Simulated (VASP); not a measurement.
Here is a VASP 6.6.1 calculation.

File INCAR:

```
SYSTEM = Ga3O4
PREC = Accurate
ENCUT = 600
EDIFF = 1E-6
ISMEAR = 0
SIGMA = 0.2
LREAL = .FALSE.
LASPH = .TRUE.
NELM = 120
ALGO = Normal
ISIF = 2
LWAVE = .FALSE.
LCHARG = .FALSE.
GGA = PE
NBANDS = 40
GGA_COMPAT = .FALSE.
```

KPOINTS

```
regular mesh
0
G
  4 4 4
  0 0 0
```

File POSCAR:

```
Ga3O4
1.0
   -2.6305118649      2.6305118649      2.6297730190
    2.6305118649     -2.6305118649      2.6297730190
    2.6305118649      2.6305118649     -2.6297730190
Ga O
3 4
Direct
    0.5000000000      0.0000000000      0.5000000000
    0.0000000000      0.5000000000      0.5000000000
    0.0000000000      0.0000000000      0.0000000000
    0.5000000000      0.5000000000      0.5000000000
    0.0000000000      0.0000000000      0.5000000000
    0.5000000000      0.0000000000      0.0000000000
    0.0000000000      0.5000000000      0.0000000000
```

Potentials or basis: VASP PAW PBE potentials, release 64 (Ga_d, O).

Command:

```sh
$ cat potpaw_PBE.64/Ga_d/POTCAR potpaw_PBE.64/O/POTCAR > POTCAR
$ mpirun -np 1 vasp_std > vasp.out
```

(1) What does it give for the band gap on the k mesh?

(2) Predict the pressure.

Answers

(1) zero (an odd number of electrons rules out a gap without spin polarisation).

(2) -0.3 GPa.

Caveat: the k points lie up to 0.42 Å⁻¹ apart, too coarse for converged energies and pressures of a metal; an odd number of electrons without spin polarisation forces a metal; a magnetic or distorted state may lie lower.

Cost: the PBE single point behind this (7 atoms in its input) took 76 s of wall time on one MPI rank of Intel Xeon 8481C. The host was shared with other jobs.
